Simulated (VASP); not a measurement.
Here is a VASP 6.6.1 calculation.

The input INCAR:

```
PREC = Accurate
ENCUT = 520
EDIFF = 1E-6
ISMEAR = -1
SIGMA = 0.03
LREAL = F
LASPH = T
NELM = 60
ALGO = Normal
ISIF = 2
LWAVE = F
LCHARG = F
GGA = PS
NBANDS = 41
```

Contents of KPOINTS:

```
regular mesh
0
Gamma
  4 4 4
```

File POSCAR:

```
SrHfCl6
1.0
    5.5066005577      3.1792373130      2.4260189952
   -5.5066005577      3.1792373130      2.4260189952
    0.0000000000     -6.3584746300      2.4260189900
Sr Hf Cl
1 1 6
Direct
    0.0000000000      0.0000000000      0.0000000000
    0.5000000000      0.5000000000      0.5000000000
    0.4850206630      0.2759774036      0.1318982658
    0.2759774036      0.1318982658      0.4850206630
    0.8681017342      0.5149793370      0.7240225964
    0.7240225964      0.8681017342      0.5149793370
    0.5149793370      0.7240225964      0.8681017342
    0.1318982658      0.4850206630      0.2759774036
```

Potentials or basis: VASP PAW PBE potentials, release 64 (Sr_sv, Hf_pv, Cl).

Run with:

```sh
$ cat potpaw_PBE.64/Sr_sv/POTCAR potpaw_PBE.64/Hf_pv/POTCAR potpaw_PBE.64/Cl/POTCAR > POTCAR
$ mpirun -np 1 vasp_std > vasp.out
```

Question: Estimate the largest force.

Answer: 0.068 eV/Å.

Question: Estimate the band gap on the k mesh.

Answer: 3.62 eV (least direct gap 3.70 eV).

Forces in eV/Å, atoms in the order of the input:
```
Sr   0.000  0.000  0.000
Hf   0.000  0.000  0.000
Cl  -0.024 -0.034  0.054
Cl  -0.017  0.038  0.054
Cl  -0.041  0.004 -0.054
Cl   0.017 -0.038 -0.054
Cl   0.024  0.034 -0.054
Cl   0.041 -0.004  0.054
```

Caveat: the PAW data sets were made with another functional, which shifts forces and pressure a little; spin-orbit coupling is left out, which moves the levels of the heavy elements. A k mesh can miss the band edges.

Time and hardware: the PBEsol single point behind this (8 atoms in its input) took 4.6 min on one MPI rank of virtual AMD Turin. The host was shared with other jobs.
